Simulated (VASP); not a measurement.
# Li5Si in VASP: single point with r2SCAN

Aim: the single point of Li5Si with r2SCAN.

Everything below comes from runs of VASP 6.6.1. Logs are shortened: lines on timing, memory, paths and dates and some standing lists are left out, and cuts for length are marked.

### Step 1. The cell of the first run

The cell holds a slab with vacuum, 6 atoms: a = 3.477 Å, b = 3.477 Å, c = 25.954 Å, α = 90.00°, β = 90.00°, γ = 90.00°.

### Step 2. Single point, r2SCAN

File POSCAR:

```
Li5Si
1.0
    3.4770929272      0.0000000000      0.0000000000
    0.0000000000      3.4770929272      0.0000000000
    0.0000000000      0.0000000000     25.9541858545
Li Si
5 1
Direct
    0.5000000000      0.5000000000      0.3275001592
    0.0000000000      0.0000000000      0.3944853644
    0.5000000000      0.5000000000      0.4594315890
    0.0000000000      0.0000000000      0.5332702006
    0.5000000000      0.5000000000      0.5760276595
    0.0000000000      0.5000000000      0.6429765045
```

File INCAR.step1:

```
SYSTEM = Li5Si
ALGO = Normal ; DIPOL = 0.5 0.5 0.489
EDIFF = 1E-4 ; ENCUT = 520
GGA = PE ; IDIPOL = 3
ISMEAR = 0 ; LASPH = .TRUE.
LCHARG = .FALSE. ; LDIPOL = .TRUE.
LREAL = .FALSE. ; LWAVE = .TRUE.
NBANDS = 18 ; NELM = 100
PREC = Accurate ; SIGMA = 0.1
```

File INCAR.step2:

```
SYSTEM = Li5Si
ALGO = Normal ; DIPOL = 0.5 0.5 0.489
EDIFF = 1E-6 ; ENCUT = 520
IDIPOL = 3 ; ISIF = 2
ISMEAR = 0 ; ISTART = 1
LASPH = .TRUE. ; LCHARG = .TRUE.
LDIPOL = .TRUE. ; LELF = .TRUE.
LMIXTAU = .TRUE. ; LREAL = .FALSE.
LVACPOTAV = .TRUE. ; LVHAR = .TRUE.
LWAVE = .FALSE. ; METAGGA = R2SCAN
NBANDS = 18 ; NELM = 100
PREC = Accurate ; SIGMA = 0.1
```

File KPOINTS:

```
k-points
0
G
  8 8 1
  0 0 0
```

Potentials or basis: VASP PAW PBE potentials, release 64 (Li_sv, Si).

Started as:

```sh
$ cat potpaw_PBE.64/Li_sv/POTCAR potpaw_PBE.64/Si/POTCAR > POTCAR
$ cp INCAR.step1 INCAR
$ mpirun -np 1 vasp_std > vasp.out
$ cp INCAR.step2 INCAR
$ mpirun -np 1 vasp_std > vasp.out
```

OUTCAR:

```text
SYSTEM = Li5Si
   EDIFF = 1E-6
   ENCUT = 520
   ISIF = 2
   ISMEAR = 0
   ISTART = 1
   LASPH = .TRUE.
   LREAL = .FALSE.
   METAGGA = R2SCAN
   NELM = 100
   PREC = Accurate

 ion  position               nearest neighbor table
   1  0.500  0.500  0.328-
   2  0.000  0.000  0.394-
   3  0.500  0.500  0.459-
   4  0.000  0.000  0.533-
   5  0.500  0.500  0.576-   6 2.46   6 2.46
   6  0.000  0.500  0.643-   5 2.46   5 2.46

  LATTYP: Found a simple tetragonal cell.
 ALAT       =     3.4770929272
 C/A-ratio  =     7.4643348331

  Lattice vectors:

 A1 = (   3.4770929272,   0.0000000000,   0.0000000000)
 A2 = (   0.0000000000,   3.4770929272,   0.0000000000)
 A3 = (   0.0000000000,   0.0000000000,  25.9541858545)

Analysis of symmetry for initial positions (statically):
=====================================================================
 Subroutine PRICEL returns:
 Original cell was already a primitive cell.

 Routine SETGRP: Setting up the symmetry group for a
 simple tetragonal supercell.

 Subroutine GETGRP returns: Found  4 space group operations
 (whereof  4 operations were pure point group operations)
 out of a pool of 16 trial point group operations.

The static configuration has the point symmetry C_2v.

Analysis of symmetry for dynamics (positions and initial velocities):
=====================================================================
 Subroutine PRICEL returns:
 Original cell was already a primitive cell.

 Routine SETGRP: Setting up the symmetry group for a
 simple tetragonal supercell.

 Subroutine GETGRP returns: Found  4 space group operations
 (whereof  4 operations were pure point group operations)
 out of a pool of 16 trial point group operations.

The dynamic configuration has the point symmetry C_2v.

 Subroutine INISYM returns: Found  4 space group operations
 (whereof  4 operations are pure point group operations),
 and found     1 'primitive' translations

----------------------------------------------------------------------------------------

                                     Primitive cell

  volume of cell :     313.7907

  direct lattice vectors                    reciprocal lattice vectors
     3.477092927  0.000000000  0.000000000     0.287596570  0.000000000  0.000000000
     0.000000000  3.477092927  0.000000000     0.000000000  0.287596570  0.000000000
     0.000000000  0.000000000 25.954185855     0.000000000  0.000000000  0.038529430

  length of vectors
     3.477092927  3.477092927 25.954185855     0.287596570  0.287596570  0.038529430

  position of ions in fractional coordinates (direct lattice)
     0.500000000  0.500000000  0.327500159
     0.000000000  0.000000000  0.394485364
     0.500000000  0.500000000  0.459431589
     0.000000000  0.000000000  0.533270201
     0.500000000  0.500000000  0.576027659
     0.000000000  0.500000000  0.642976504

  ion indices of the primitive-cell ions
   primitive index   ion index
                 1           1
                 2           2
                 3           3
                 4           4
                 5           5
                 6           6

----------------------------------------------------------------------------------------

 KPOINTS: k-points

Automatic generation of k-mesh.
 Grid dimensions read from file:
 generate k-points for:    8    8    1

 Generating k-lattice:

  Cartesian coordinates                     Fractional coordinates (reciprocal lattice)
     0.035949571  0.000000000  0.000000000     0.125000000  0.000000000  0.000000000
     0.000000000  0.035949571  0.000000000     0.000000000  0.125000000  0.000000000
     0.000000000  0.000000000  0.038529430     0.000000000  0.000000000  1.000000000

  Length of vectors
     0.035949571  0.035949571  0.038529430

  Shift w.r.t. Gamma in fractional coordinates (k-lattice)
     0.000000000  0.000000000  0.000000000

 Subroutine IBZKPT returns following result:
 ===========================================

 Found     25 irreducible k-points:

 Following reciprocal coordinates:
            Coordinates               Weight
  0.000000  0.000000  0.000000      1.000000
  0.125000  0.000000  0.000000      2.000000
  0.000000  0.125000  0.000000      2.000000
  0.250000  0.000000  0.000000      2.000000
  0.000000  0.250000  0.000000      2.000000
  0.375000  0.000000  0.000000      2.000000
[... 16 lines left out ...]
  0.500000  0.375000  0.000000      2.000000
 -0.375000  0.500000  0.000000      2.000000
   k-points           NKPTS =     25   k-points in BZ     NKDIM =     25   number of bands    NBANDS=     18
   number of dos      NEDOS =    301   number of ions     NIONS =      6
   total plane-waves  NPLWV = 153664
   dimension x,y,z NGX =    28 NGY =   28 NGZ =  196
   dimension x,y,z NGXF=    56 NGYF=   56 NGZF=  392
   ions per type =               5   1
   NGX,Y,Z   is equivalent  to a cutoff of  13.39, 13.39, 12.55 a.u.
   NGXF,Y,Z  is equivalent  to a cutoff of  26.77, 26.77, 25.11 a.u.
 SYSTEM =  Li5Si
   PREC   = accura    normal or accurate (medium, high low for compatibility)
   ISTART =      1    job   : 0-new  1-cont  2-samecut
   ICHARG =      0    charge: 1-file 2-atom 10-const
   ISPIN  =      1    spin polarized calculation?
   LNONCOLLINEAR =      F non collinear calculations
   LSORBIT =      F    spin-orbit coupling
   LASPH  =      T    aspherical Exc in radial PAW
   ENCUT  =  520.0 eV  38.22 Ry    6.18 a.u.   6.47  6.47 48.26*2*pi/ulx,y,z
   NELM   =    100;   NELMIN=  2; NELMDL=  0     # of ELM steps
   EDIFF  = 0.1E-05   stopping-criterion for ELM
   LREAL  =      F    real-space projection
[... 7 lines left out ...]
   TEBEG  =    0.0;   TEEND  =   0.0 temperature during run
   PSTRESS=    0.0 pullay stress
   NELECT =      19.0000    total number of electrons
   NUPDOWN=      -1.0000    fix difference up-down
   EMIN   =  10.00;   EMAX   =-10.00  energy-range for DOS
   EFERMI =   0.00;   METHOD = LEGACY
   ISMEAR =     0;   SIGMA  =   0.10  broadening in eV -4-tet -1-fermi 0-gaus
   EFERMI_NEDOS =   21; number of points for ismear=-14 and -15
   IALGO  =     38    algorithm
   IMIX   =      4    mixing-type and parameters
     AMIX     =   0.40;   BMIX     =  1.00
     AMIX_MAG =   1.60;   BMIX_MAG =  1.00
  volume/ion in A,a.u.               =      52.30       352.93
  Fermi-wavevector in a.u.,A,eV,Ry     =   0.642855  1.214819  5.622770  0.413262
  Thomas-Fermi vector in A             =   1.709662
   LORBIT       =      0    0 simple, 1 ext, 2 COOP (PROOUT), +10 PAW based schemes
   METAGGA = R2SCAN    functional components
   LHFCALC =     F    Hartree Fock is set to
   AEXX    =    0.0000 exact exchange contribution
   IVDW    =     0    specifies the selected vdW correction
   LEPSILON=     F    determine dielectric tensor
   LRPA    =     F    only Hartree local field effects (RPA)
 non-spin polarized calculation
 Gauss-broadening in eV      SIGMA  =   0.10
  energy-cutoff  :      520.00
  volume of cell :      313.79
 maximum number of plane-waves:      8529
 NGX is ok and might be reduce to    28

 number of electron      19.0000023 magnetization

 dipolmoment           0.000000      0.000000      0.154723 electrons x Angstroem

 Free energy of the ion-electron system (eV)
  ---------------------------------------------------
  ext. energy  EPLUGINS =         0.00000000
  ---------------------------------------------------
  free energy    TOTEN  =       -17.99060942 eV

  energy without entropy =      -17.96624197  energy(sigma->0) =      -17.97842570

 E-fermi :  -1.9130     XC(G=0):  -3.6548

 val. band max:       -1.9197267800   @ k =  -0.1250   0.3750   0.0000
 cond. band min:      -1.9016402695   @ k =   0.0000   0.1250   0.0000
 fundamental gap:      0.0180865105
 Fermi energy:        -1.9129918775

 k-point     1 :       0.0000    0.0000    0.0000
  band No.  band energies     occupation
      1     -50.8698      2.00000
      2     -50.0961      2.00000
      3     -50.0681      2.00000
      4     -49.9359      2.00000
      5     -49.5447      2.00000
      6      -9.9367      2.00000
[... 10 lines left out ...]
     17       3.7160      0.00000
     18       4.3301      0.00000

 k-point     2 :       0.1250    0.0000    0.0000
  band No.  band energies     occupation
      1     -50.8695      2.00000
      2     -50.0955      2.00000
      3     -50.0682      2.00000
      4     -49.9355      2.00000
      5     -49.5446      2.00000
      6      -9.7896      2.00000
[... 10 lines left out ...]
     17       3.0620      0.00000
     18       3.8101      0.00000

 k-point     3 :       0.0000    0.1250    0.0000
  band No.  band energies     occupation
      1     -50.8695      2.00000
      2     -50.0955      2.00000
      3     -50.0682      2.00000
      4     -49.9355      2.00000
      5     -49.5447      2.00000
      6      -9.7835      2.00000
[... 10 lines left out ...]
     17       3.0582      0.00000
     18       3.6785      0.00000

 k-point     4 :       0.2500    0.0000    0.0000
  band No.  band energies     occupation
      1     -50.8690      2.00000
      2     -50.0941      2.00000
      3     -50.0685      2.00000
      4     -49.9345      2.00000
      5     -49.5445      2.00000
      6      -9.3781      2.00000
[... 375 lines left out ...]
      4     -49.9321      2.00000
      5     -49.5433      2.00000
      6      -7.7011      2.00000
[... 10 lines left out ...]
     17       3.0331      0.00000
     18       3.2447      0.00000

 k-point    23 :       0.5000    0.3750    0.0000
  band No.  band energies     occupation
      1     -50.8672      2.00000
      2     -50.0907      2.00000
      3     -50.0679      2.00000
      4     -49.9319      2.00000
      5     -49.5431      2.00000
      6      -7.4124      2.00000
[... 10 lines left out ...]
     17       2.1841      0.00000
     18       2.3749      0.00000

 k-point    24 :      -0.3750    0.5000    0.0000
  band No.  band energies     occupation
      1     -50.8672      2.00000
      2     -50.0907      2.00000
      3     -50.0679      2.00000
      4     -49.9319      2.00000
      5     -49.5431      2.00000
      6      -7.3928      2.00000
[... 10 lines left out ...]
     17       2.3626      0.00000
     18       3.1514      0.00000

 [... further k-points ...]

------------------------ aborting loop because EDIFF is reached ----------------------------------------

  FORCE on cell =-STRESS in cart. coord.  units (eV):
  Direction    XX          YY          ZZ          XY          YZ          ZX
  --------------------------------------------------------------------------------------
  -------------------------------------------------------------------------------------
  Total       -0.5578962     -3.1019747     -0.0726227      0.0000000      0.0000000      0.0000000
  in kB       -2.8485508    -15.8383095     -0.3708030      0.0000000      0.0000000      0.0000000
  external PRESSURE =      -6.3525544 kB  Pullay stress =       0.0000000 kB

 VOLUME and BASIS-vectors are now :
 -----------------------------------------------------------------------------
  energy-cutoff  :      520.00
  volume of cell :      313.79
      direct lattice vectors                 reciprocal lattice vectors
     3.477092927  0.000000000  0.000000000     0.287596570  0.000000000  0.000000000
     0.000000000  3.477092927  0.000000000     0.000000000  0.287596570  0.000000000
     0.000000000  0.000000000 25.954185855     0.000000000  0.000000000  0.038529430

 POSITION                                       TOTAL-FORCE (eV/Angst)
 -----------------------------------------------------------------------------------
      1.73855      1.73855      8.50000         0.000000      0.000000      0.002098
      0.00000      0.00000     10.23855         0.000000      0.000000      0.052892
      1.73855      1.73855     11.92417         0.000000      0.000000     -0.053611
      0.00000      0.00000     13.84059         0.000000      0.000000     -0.026731
      1.73855      1.73855     14.95033         0.000000      0.000000      0.035718
      0.00000      1.73855     16.68793         0.000000      0.000000     -0.010366
 -----------------------------------------------------------------------------------
    total drift:                                0.000000      0.000000      0.048389

  FREE ENERGIE OF THE ION-ELECTRON SYSTEM (eV)
  ---------------------------------------------------
  free  energy   TOTEN  =       -17.9906094166 eV

  energy  without entropy=      -17.9662419738  energy(sigma->0) =      -17.97842570

 vacuum level on the upper side and lower side of the slab         3.344         1.028
```

It took 14 min on 1 thread of Intel Xeon 6975P-C (Granite Rapids), shared host; peak memory 0.45 GiB.

What came out:

| Item | Value |
| --- | --- |
| Free energy | -17.9906 eV |
| Largest force | 0.054 eV/Å |
| Band gap on the k mesh | zero (an odd number of electrons rules out a gap without spin polarisation) |

Forces on the atoms (eV/Å):
```
Li   0.000  0.000  0.002
Li   0.000  0.000  0.053
Li   0.000  0.000 -0.054
Li   0.000  0.000 -0.027
Li   0.000  0.000  0.036
Si   0.000  0.000 -0.010
```

Levels at points of the mesh, in eV from the Fermi level:
| k point | band 6 | band 7 | band 8 | band 9 | band 10 | band 11 | band 12 | band 13 | band 14 | band 15 |
| --- | --- | --- | --- | --- | --- | --- | --- | --- | --- | --- |
| (0.00, 0.00, 0.00) | -8.02 | -3.51 | -2.59 | -1.35 | -0.15 | 1.69 | 2.88 | 3.15 | 3.28 | 4.04 |
| (0.50, 0.00, 0.00) | -6.62 | -2.39 | -1.09 | -0.97 | -0.54 | -0.23 | 0.20 | 2.67 | 3.69 | 4.46 |
| (0.00, 0.50, 0.00) | -6.54 | -2.48 | -1.09 | -0.86 | -0.54 | 0.05 | 1.01 | 1.91 | 2.70 | 3.81 |
| (0.50, 0.50, 0.00) | -5.20 | -1.03 | -0.76 | 0.12 | 0.47 | 0.99 | 1.40 | 2.67 | 3.32 | 3.34 |

Caveat: the cutoff is under 1.25 times the usual one of these potentials, so pressure, stress and relaxed cells hold a basis-set (Pulay) error; the PAW data sets were made with another functional, which shifts forces and pressure a little.
